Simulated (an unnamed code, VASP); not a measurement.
**One calculation of Co, two programs**

```
CELL_PARAMETERS angstrom
2.42941 0.00000 0.00000
-1.21471 2.10393 0.00000
0.00000 0.00000 3.91794
ATOMIC_POSITIONS crystal
Co 0.33333 0.66667 0.75000
Co 0.66667 0.33333 0.25000
```

Alike in both runs: functional LDA; k mesh 20 × 20 × 12; occupations gaussian, width 0.05 eV; collinear spin.

The unnamed code relaxed the structure, and its values are those at the end. VASP's run is a single point on that final structure, the one shown.

```csv
,VASP,unnamed code
version,VASP 6.6.1,unnamed code
potentials or method,"VASP PAW LDA potentials, release 64 (Co)","scalar-relativistic, plane waves, PAW"
plane-wave cutoff (eV),520,600
valence electrons in the cell,18,34
```

The unnamed code gave:

```
pressure (GPa)                                                : 0.0
net moment per atom (μB)                                      : 1.52
size of the moment on the site where the two differ most (μB) : 1.57
```

**Question.** What did VASP give for the same quantities?

**Answer.** Pressure (GPa): -1.3; net moment per atom (μB): 1.49; size of the moment on the site where the two differ most (μB): 1.49.

LDA's correlation is that of Perdew and Zunger in VASP and of Perdew and Wang (1992) in the unnamed code. Site moments also hang on the region over which each program counts them. VASP's potentials hold 18 valence electrons a cell and the unnamed code's 34, so a difference there can come from the potentials and not from the codes.
